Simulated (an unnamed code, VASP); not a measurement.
Two plane-wave programs on CaSe

Contents of INCAR:

```
SYSTEM = CaSe
PREC = Accurate
ENCUT = 500
EDIFF = 1E-6
ISMEAR = 0
SIGMA = 0.1
LREAL = .FALSE.
LASPH = .TRUE.
NELM = 120
ALGO = Normal
ISIF = 2
LWAVE = .FALSE.
LCHARG = .TRUE.
GGA = PE
LELF = .TRUE.
LVHAR = .TRUE.
NBANDS = 15
GGA_COMPAT = .FALSE.
```

KPOINTS

```
Automatic mesh
0
G
  5 5 5
  0 0 0
```

The input POSCAR:

```
CaSe
1.0
    0.0000000000      2.9702381052      2.9702381052
    2.9702381052      0.0000000000      2.9702381052
    2.9702381052      2.9702381052      0.0000000000
Ca Se
1 1
Direct
    0.0000000000      0.0000000000      0.0000000000
    0.5000000000      0.5000000000      0.5000000000
```

Input for the unnamed code:

```yaml
crystal:
  lattice:
    - [0.0, 2.9702381052, 2.9702381052]
    - [2.9702381052, 0.0, 2.9702381052]
    - [2.9702381052, 2.9702381052, 0.0]
  atoms:
    - { symbol: Ca, position: [0.0, 0.0, 0.0] }
    - { symbol: Se, position: [0.5, 0.5, 0.5] }
basis:
  ecutwfc: 420
kpoints:
  mp_grid: { grid: [5, 5, 5] }
hamiltonian:
  xc: pbe
scf:
  occupations: { method: gaussian, width: 0.1 }
  max_iter: 77
output:
  forces: true
  stress: true
  eigenvalues: true
```

Alike in both runs: task single point; functional PBE; k mesh 5 × 5 × 5; occupations gaussian, width 0.1 eV; no spin polarisation.

```csv
,VASP,unnamed code
version,VASP 6.6.1,unnamed code
potentials or method,"VASP PAW PBE potentials, release 64 (Ca_sv, Se)","scalar-relativistic, plane waves, PAW"
plane-wave cutoff (eV),500,420
valence electrons in the cell,16,26
```

|  | VASP | unnamed code | unnamed code less VASP |
| --- | --- | --- | --- |
| gap on the k mesh at the Fermi level (eV) | 2.17 | 2.18 | +0.009 |
| least direct gap on the mesh (eV) | 3.04 | 3.05 | +0.007 |
| pressure (GPa) | 0.6 | 0.5 | -0.17 |

VASP's potentials hold 16 valence electrons a cell and the unnamed code's 26, so a difference there can come from the potentials and not from the codes.

Run times:

- unnamed code: 2 s of wall time on 1 thread (processor not recorded), started by `dft run input.yaml --threads 1 --pin off --max-ram 1331MiB --backend cpu --events-out ev --progress --plain --runs-dir out`.

Each run was timed once on a shared host, so it is rough. A time includes anything else that the run computed. The unnamed code was a development build.
